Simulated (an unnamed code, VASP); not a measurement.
# CuO: VASP beside the unnamed code

```
Cu O
1.0
     2.63683    0.00000    0.00000
     0.00000    2.63683    0.00000
     0.00000    0.00000    2.63683
Cu O
1 1
Cartesian
  0.2000 0.0000 0.0000
  1.3184 1.3184 1.3184
```

Alike in both runs: task electric field gradients; functional PBE; k mesh 12 × 12 × 12; occupations methfessel-paxton of order 1, width 0.001 eV; collinear spin.

|  | VASP | unnamed code |
| --- | --- | --- |
| version | VASP 6.6.1 | unnamed code |
| potentials or method | VASP PAW PBE potentials, release 64 (Cu, O) | PAW with the unnamed code's default frozen-core files, scalar-relativistic |
| plane-wave cutoff (eV) | 520 | 420 |
| valence electrons in the cell | 17 | 25 |

```tsv
	VASP	unnamed code	unnamed code less VASP
gap on the k mesh at the Fermi level (eV)	none	none	-
pressure (GPa)	4.3	4.1	-0.15
traceless stress, the component that is largest in VASP (GPa)	-0.32	-0.19	+0.128
rms of the force components (eV/Å)	0.047	0.067	+0.0199
net moment per atom (μB)	0.50	0.50	0.000
size of the moment on the site where the two differ most (μB)	0.50	0.54	+0.036
```

Site moments also hang on the region over which each program counts them. Atom by atom the forces differ by 0.020 eV/Å (rms over components). A gap of «none» marks a metal or a gap that the smearing closes. VASP's potentials hold 17 valence electrons a cell and the unnamed code's 25, so a difference there can come from the potentials and not from the codes. The unnamed code's warnings: stability check not made.

Run times:

- unnamed code: 23 s of wall time on 1 thread of an Arm Neoverse V2, started by `dft run input.yaml --threads 1 --pin off --max-ram 2048MiB --backend cpu --events-out ev --progress --plain --runs-dir out`.

Each run was timed once on a host shared with other jobs, which can slow it. A time includes anything else that the run computed. The unnamed code was a development build. These times show the scale of the cost.
